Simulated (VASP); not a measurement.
Set up this calculation in VASP 6.6.1, as the native input.

```
Task                   : single point
Functional             : PBE
Dispersion             : D3(BJ)
Potentials or basis    : VASP PAW PBE potentials, release 64 (B, P, H)
Cutoff                 : 420 eV
k mesh                 : 9 × 9 × 1
Occupations            : gaussian, width 0.02 eV
Spin                   : no spin polarisation
Dipole correction      : yes
Further INCAR settings : ALGO = Normal; EDIFF = 1e-06; NBANDS = 13; NELMDL = -8
```

The structure of BPH2 lies in POSCAR:

```
BPH2
1.0
    3.2168789762      0.0000000000      0.0000000000
   -1.6084394881      2.7858989143      0.0000000000
    0.0000000000      0.0000000000     32.0000000000
B P H
1 1 2
Direct
    0.3333333333      0.6666666667      0.5086850218
    0.6666666667      0.3333333333      0.4911210781
    0.3333333333      0.6666666667      0.5464868586
    0.6666666667      0.3333333333      0.4465195414
```

These files were run (other wordings do the same):

INCAR

```
PREC     = Accurate       # precision mode
ENCUT    = 420            # plane-wave cutoff, eV
EDIFF    = 1E-6           # SCF threshold, eV
ISMEAR   = 0              # smearing method
SIGMA    = 0.02           # smearing width, eV
LREAL    = F              # projectors in reciprocal space
LASPH    = T              # aspherical terms in the spheres
NELM     = 120            # most SCF steps
ALGO     = Normal         # electronic algorithm
ISIF     = 2              # what is computed and relaxed
LWAVE    = F              # write WAVECAR
LCHARG   = F              # write CHGCAR
LDIPOL   = T            
IDIPOL   = 3            
DIPOL    = 0.5 0.5 0.498
GGA      = PE             # functional
IVDW     = 12             # dispersion correction
NBANDS   = 13             # bands
GGA_COMPAT= F            
NELMDL   = -8
```

KPOINTS

```
Automatic mesh
0
Gamma
  9 9 1
```

Potentials or basis: VASP PAW PBE potentials, release 64 (B, P, H).

The run is started by

```bash
$ cat potpaw_PBE.64/B/POTCAR potpaw_PBE.64/P/POTCAR potpaw_PBE.64/H/POTCAR > POTCAR
$ mpirun -np 1 vasp_std > vasp.out
```

Results of the run:

```json
{
 "Largest force": "0.029 eV/Å",
 "Band gap on the k mesh": "3.63 eV (least direct gap 3.72 eV)",
 "Dispersion energy per atom": "-0.094 eV"
}
```

Wall time 60 s on 1 thread of Intel Xeon 8481C (shared host), peak memory 0.35 GiB.
